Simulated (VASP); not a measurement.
TaNbSb3, 5 atoms in the cell. The structure is cubic, space group Pm-3m (No. 221). The conventional cell has a = 5.276 Å, b = 5.276 Å, c = 5.276 Å, α = 90.00°, β = 90.00°, γ = 90.00°. Ta (site symmetry m-3m) has 6 Sb at 2.64 Å within 3.5 Å. Nb (site symmetry m-3m) has 12 Sb at 3.73 Å and 8 Ta at 4.57 Å within 4.9 Å. Within 3.5 Å of Sb (site symmetry 4/mmm) lie 2 Ta at 2.64 Å. 

* Program: VASP 6.6.1
* Task: single point
* Functional: PBE
* Dispersion: D3(BJ)
* Potentials or basis: VASP PAW PBE potentials, release 64 (Ta_pv, Nb_sv, Sb)
* Cutoff: 500 eV
* k mesh: 8 × 8 × 8
* Occupations: gaussian, width 0.1 eV
* Spin: no spin polarisation
* Dipole correction: no
* Further INCAR settings: ALGO = Normal; EDIFF = 1e-06; NBANDS = 28

Potentials or basis: VASP PAW PBE potentials, release 64 (Ta_pv, Nb_sv, Sb).

Command:

```sh
$ cat potpaw_PBE.64/Ta_pv/POTCAR potpaw_PBE.64/Nb_sv/POTCAR potpaw_PBE.64/Sb/POTCAR > POTCAR
$ mpirun -np 1 vasp_std > vasp.out
```

Hardware: 1 thread of Intel(R) Xeon(R) Processor (Emerald Rapids) (shared host).

How long does it take, and how much memory?

It took 2.8 min on 1 thread of Intel(R) Xeon(R) Processor (Emerald Rapids), on a shared host, peak memory 0.34 GiB. Counts: scf iterations 15, k points 35.
